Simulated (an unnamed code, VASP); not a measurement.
BaTiO3: VASP beside the unnamed code

INCAR

```
  PREC = Accurate
  ENCUT = 600
  EDIFF = 1E-7
  ISMEAR = -1
  SIGMA = 0.05
  LREAL = False
  LASPH = True
  NELM = 120
  ALGO = Normal
  ISIF = 3
  LWAVE = False
  LCHARG = False
  GGA = B5
  ALDAX = 1.0
  AGGAX = 1.0
  AGGAC = 1.0
  ALDAC = 0.0
  IBRION = 2
  NSW = 60
  EDIFFG = -0.01
  GGA_COMPAT = False
  NELMIN = 4
```

File KPOINTS:

```
regular mesh
0
Gamma
  7 7 7
```

POSCAR

```
BaTiO3
1.0
    3.9998000000      0.0000000000      0.0000000000
    0.0000000000      3.9998000000      0.0000000000
    0.0000000000      0.0000000000      4.0180000000
Ba Ti O
1 1 3
Direct
    0.9955672000      0.9906407400      0.0035034300
    0.5025366900      0.4919233700      0.4687657700
    0.4792189400      0.5143238900      0.0064065200
    0.5027309200      0.0032990000      0.5093824900
    0.0199462600      0.4998130000      0.5399418000
```

Contents of input.yaml:

```yaml
crystal:
  lattice:
    - [3.9998, 0.0, 0.0]
    - [0.0, 3.9998, 0.0]
    - [0.0, 0.0, 4.018]
  atoms:
    - { symbol: Ba, position: [0.9955672, 0.99064074, 0.00350343] }
    - { symbol: Ti, position: [0.50253669, 0.49192337, 0.46876577] }
    - { symbol: O, position: [0.47921894, 0.51432389, 0.00640652] }
    - { symbol: O, position: [0.50273092, 0.003299, 0.50938249] }
    - { symbol: O, position: [0.01994626, 0.499813, 0.5399418] }
hamiltonian:
  xc: blyp
  pseudopotentials: { kind: paw }
kpoints:
  mp_grid: { grid: [7, 7, 7] }
scf:
  occupations: { method: fermi_dirac, width: 0.05 }
output:
  forces: true
  stress: true
  eigenvalues: true
  write_density: true
  write_potential: true
  elf: true
  volumetric_format: npy
relax:
  f_tol: 0.01
  max_steps: 40
  cell: { stress_tol: 0.05 }
```

Alike in both runs: task relaxation of cell and atoms; functional BLYP; k mesh 7 × 7 × 7; occupations fermi-dirac, width 0.05 eV; no spin polarisation.

|  | VASP | unnamed code |
| --- | --- | --- |
| version | VASP 6.6.1 | unnamed code |
| potentials or method | VASP PAW PBE potentials, release 64 (Ba_sv, Ti_sv, O) | unnamed-code PAW |
| plane-wave cutoff (eV) | 600 | 420 |
| valence electrons in the cell | 40 | 40 |

|  | VASP | unnamed code | unnamed code less VASP |
| --- | --- | --- | --- |
| gap on the k mesh at the Fermi level, each at its own relaxed structure (eV) | 2.56 | 2.86 | +0.295 |
| relaxed volume (Å³/atom) | 14.22 | 14.04 | -0.183 |
| relaxed length of the cell vector where the two differ most in proportion (Å) | 4.254 | 4.129 | -0.1249 |

VASP's potentials were made for PBE, not for BLYP. One of these differences is far larger than is usual between the two programs; its cause wasn't traced.

Neither program's run includes spin-orbit coupling. Noted on the unnamed code's run: odd divisions of the mesh miss points on the zone boundary, where band edges often lie, so the gap on the mesh can be too wide; the plane-wave basis is chosen anew once the cell has moved, so the energies of steps on either side of that aren't comparable.

How long it took:

- unnamed code: 201 s of wall time on 2 threads of an Arm Neoverse V1, started by `dft run input.yaml --threads 2 --pin off --max-ram 5632MiB --backend cpu --events-out ev --progress --plain --runs-dir out`.

Each time is that of a single run on a host shared with other jobs, which can slow it. The unnamed code's time covers its whole relaxation, of 10 steps. The unnamed code was a development build. These times show the scale of the cost.
